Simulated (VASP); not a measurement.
# Sn8Se in VASP: single point with PBEsol

Aim: the single point of Sn8Se with PBEsol.

All numbers are computed with VASP 6.6.1; they aren't measurements. Logs are shortened: lines on timing, memory, paths and dates and some standing lists are left out, and cuts for length are marked.

## Step 1: The cell of the first run

The cell holds a slab with vacuum, 9 atoms: a = 4.626 Å, b = 6.542 Å, c = 25.938 Å, α = 90.00°, β = 90.00°, γ = 90.00°.

## Step 2: Single point, PBEsol

File INCAR:

```
SYSTEM = Sn8Se
  PREC = Accurate
  ENCUT = 520
  EDIFF = 1E-6
  ISMEAR = 0
  SIGMA = 0.1
  LREAL = .False.
  LASPH = .True.
  NELM = 60
  ALGO = Normal
  ISIF = 2
  LWAVE = .False.
  LCHARG = .False.
  LDIPOL = .True.
  IDIPOL = 3
  DIPOL = 0.5 0.5 0.486
  GGA = PS
  NBANDS = 69
```

File KPOINTS:

```
Automatic mesh
0
Gamma
  6 5 1
  0 0 0
```

File POSCAR:

```
Sn8Se
1.0
    4.6255804189      0.0000000000      0.0000000000
    0.0000000000      6.5415585623      0.0000000000
    0.0000000000      0.0000000000     25.9383706284
Sn Se
8 1
Direct
    0.5000000000      0.0000000000      0.3276998437
    0.0000000000      0.2500000000      0.3276998437
    0.0000000000      0.5000000000      0.4168646660
    0.5000000000      0.7500000000      0.4168646660
    0.5010041367     -0.0042255744      0.5075656297
   -0.0010041367      0.2542255744      0.5075656297
   -0.0343500363      0.4433691655      0.6079008462
    0.5343500363      0.8066308345      0.6079008462
   -0.2500000000      0.1250000000      0.6565814051
```

Potentials or basis: VASP PAW PBE potentials, release 64 (Sn_d, Se).

Started as:

```sh
cat potpaw_PBE.64/Sn_d/POTCAR potpaw_PBE.64/Se/POTCAR > POTCAR
mpirun -np 1 vasp_std > vasp.out
```

OUTCAR:

```text
SYSTEM = Sn8Se
   PREC = Accurate
   ENCUT = 520
   EDIFF = 1E-6
   ISMEAR = 0
   LREAL = .False.
   LASPH = .True.
   NELM = 60
   ISIF = 2
   GGA = PS

 ion  position               nearest neighbor table
   1  0.500  0.000  0.328-   4 2.83   2 2.83   2 2.83
   2  0.000  0.250  0.328-   3 2.83   1 2.83   1 2.83
   3  0.000  0.500  0.417-   2 2.83   4 2.83   4 2.83   6 2.85
   4  0.500  0.750  0.417-   1 2.83   3 2.83   3 2.83   5 2.85
   5  0.501  0.996  0.508-   4 2.85   6 2.86   6 2.87   8 2.89
   6  0.999  0.254  0.508-   3 2.85   5 2.86   5 2.87   7 2.89
   7  0.966  0.443  0.608-   9 2.63   6 2.89   8 3.10   8 3.54
   8  0.534  0.807  0.608-   9 2.63   5 2.89   7 3.10   7 3.54
   9  0.750  0.125  0.657-   7 2.63   8 2.63

  LATTYP: Found a simple orthorhombic cell.
 ALAT       =     4.6255804189
 B/A-ratio  =     1.4142135624
 C/A-ratio  =     5.6075926218

  Lattice vectors:

 A1 = (   4.6255804189,   0.0000000000,   0.0000000000)
 A2 = (   0.0000000000,   6.5415585623,   0.0000000000)
 A3 = (   0.0000000000,   0.0000000000,  25.9383706284)

Analysis of symmetry for initial positions (statically):
=====================================================================
 Subroutine PRICEL returns:
 Original cell was already a primitive cell.

 Routine SETGRP: Setting up the symmetry group for a
 simple orthorhombic supercell.

 Subroutine GETGRP returns: Found  2 space group operations
 (whereof  1 operations were pure point group operations)
 out of a pool of  8 trial point group operations.

The static configuration has the point symmetry C_1 .
 The point group associated with its full space group is C_2 .

Analysis of symmetry for dynamics (positions and initial velocities):
=====================================================================
 Subroutine PRICEL returns:
 Original cell was already a primitive cell.

 Routine SETGRP: Setting up the symmetry group for a
 simple orthorhombic supercell.

 Subroutine GETGRP returns: Found  2 space group operations
 (whereof  1 operations were pure point group operations)
 out of a pool of  8 trial point group operations.

The dynamic configuration has the point symmetry C_1 .
 The point group associated with its full space group is C_2 .

 Subroutine INISYM returns: Found  2 space group operations
 (whereof  1 operations are pure point group operations),
 and found     1 'primitive' translations

[... 114 lines left out ...]
   ISMEAR =     0;   SIGMA  =   0.10  broadening in eV -4-tet -1-fermi 0-gaus
   EFERMI_NEDOS =   21; number of points for ismear=-14 and -15
   IALGO  =     38    algorithm
   IMIX   =      4    mixing-type and parameters
     AMIX     =   0.40;   BMIX     =  1.00
     AMIX_MAG =   1.60;   BMIX_MAG =  1.00
  volume/ion in A,a.u.               =      87.21       588.50
  Fermi-wavevector in a.u.,A,eV,Ry     =   0.870507  1.645019 10.310249  0.757782
  Thomas-Fermi vector in A             =   1.989482
   LORBIT       =      0    0 simple, 1 ext, 2 COOP (PROOUT), +10 PAW based schemes
   GGA     = PS    functional components
   LHFCALC =     F    Hartree Fock is set to
   AEXX    =    0.0000 exact exchange contribution
   IVDW    =     0    specifies the selected vdW correction
   LEPSILON=     F    determine dielectric tensor
   LRPA    =     F    only Hartree local field effects (RPA)
 non-spin polarized calculation
 Gauss-broadening in eV      SIGMA  =   0.10
  energy-cutoff  :      520.00
  volume of cell :      784.86
 maximum number of plane-waves:     21178
 NGX is ok and might be reduce to    36

 dipolmoment           0.000000      0.000000     -0.039254 electrons x Angstroem

 number of electron     117.9999988 magnetization

 dipolmoment           0.000000      0.000000      0.106173 electrons x Angstroem

 Free energy of the ion-electron system (eV)
  ---------------------------------------------------
  ext. energy  EPLUGINS =         0.00000000
  ---------------------------------------------------
  free energy    TOTEN  =       -35.31156048 eV

  energy without entropy =      -35.27258692  energy(sigma->0) =      -35.29207370

 E-fermi :  -1.0317     XC(G=0):  -4.0835

 val. band max:       -1.0495397228   @ k =   0.5000   0.4000   0.0000
 cond. band min:      -1.0266671340   @ k =   0.1667   0.0000   0.0000
 fundamental gap:      0.0228725888
 Fermi energy:        -1.0317311185

 k-point     1 :       0.0000    0.0000    0.0000
  band No.  band energies     occupation
      1     -22.4580      2.00000
      2     -22.4187      2.00000
      3     -22.4155      2.00000
      4     -22.4148      2.00000
      5     -22.3995      2.00000
      6     -22.3848      2.00000
[... 1141 lines left out ...]
     68       2.3703      0.00000
     69       2.8500      0.00000

------------------------ aborting loop because EDIFF is reached ----------------------------------------

 vacuum level on the upper side and lower side of the slab       (xc-potential included)         0.189        -0.422

  FORCE on cell =-STRESS in cart. coord.  units (eV):
  Direction    XX          YY          ZZ          XY          YZ          ZX
  --------------------------------------------------------------------------------------
  -------------------------------------------------------------------------------------
  Total       -2.8317037     -4.9606427      0.1203124     -0.5313369      0.0000000      0.0000000
  in kB       -5.7805375    -10.1264767      0.2456013     -1.0846520      0.0000000      0.0000000
  external PRESSURE =      -5.2204710 kB  Pullay stress =       0.0000000 kB

 VOLUME and BASIS-vectors are now :
 -----------------------------------------------------------------------------
  energy-cutoff  :      520.00
  volume of cell :      784.86
      direct lattice vectors                 reciprocal lattice vectors
     4.625580419  0.000000000  0.000000000     0.216189085  0.000000000  0.000000000
     0.000000000  6.541558562  0.000000000     0.000000000  0.152868768  0.000000000
     0.000000000  0.000000000 25.938370628     0.000000000  0.000000000  0.038552923

 POSITION                                       TOTAL-FORCE (eV/Angst)
 -----------------------------------------------------------------------------------
      2.31279      0.00000      8.50000        -0.037888      0.183569     -0.060307
      0.00000      1.63539      8.50000         0.037888     -0.183569     -0.060307
      0.00000      3.27078     10.81279         0.011608     -0.123559      0.076943
      2.31279      4.90617     10.81279        -0.011608      0.123559      0.076943
      2.31743      6.51392     13.16543         0.015088     -0.011197     -0.013236
      4.62094      1.66303     13.16543        -0.015088      0.011197     -0.013236
      4.46669      2.90033     15.76796         0.016449      0.004874     -0.021828
      2.47168      5.27662     15.76796        -0.016449     -0.004874     -0.021828
      3.46919      0.81769     17.03065         0.000000      0.000000      0.036857
 -----------------------------------------------------------------------------------
    total drift:                               -0.000000      0.000000     -0.001112

  FREE ENERGIE OF THE ION-ELECTRON SYSTEM (eV)
  ---------------------------------------------------
  free  energy   TOTEN  =       -35.3115604763 eV

  energy  without entropy=      -35.2725869176  energy(sigma->0) =      -35.29207370

 vacuum level on the upper side and lower side of the slab         3.959         3.340
```

stdout:

```text
POSCAR found type information on POSCAR SnSe
 POSCAR found :  2 types and       9 ions
 scaLAPACK will be used
 -----------------------------------------------------------------------------
|                                                                             |
|                                                                             |
|     You enforced a specific xc type in the INCAR file but a different       |
|     I HOPE YOU KNOW WHAT YOU ARE DOING!                                     |
|                                                                             |
 -----------------------------------------------------------------------------

 LDA part: xc-table for (Slater+PW92), standard interpolation
 POSCAR, INCAR and KPOINTS ok, starting setup
 FFT: planning ... GRIDC
 FFT: planning ... GRID_SOFT
 FFT: planning ... GRID
 WAVECAR not read
 entering main loop
```

Run time: 62 min. Hardware: 1 thread of Intel Xeon 8259CL, shared host; peak memory 1.1 GiB.

Results:

```yaml
Free_energy: -35.3116 eV
Largest_force: 0.197 eV/Å
Band_gap_on_the_k_mesh: zero (bands 59 and 60 overlap by 0.38 eV)
```

Forces on the atoms (eV/Å):
```
Sn  -0.038  0.184 -0.060
Sn   0.038 -0.184 -0.060
Sn   0.012 -0.124  0.077
Sn  -0.012  0.124  0.077
Sn   0.015 -0.011 -0.013
Sn  -0.015  0.011 -0.013
Sn   0.016  0.005 -0.022
Sn  -0.016 -0.005 -0.022
Se   0.000  0.000  0.037
```

Caveat: the PAW data sets were made with another functional, which shifts forces and pressure a little; spin-orbit coupling is left out, which moves the levels of the heavy elements.

The gap in the log of VASP goes by the Fermi energy; the results here count the filled bands.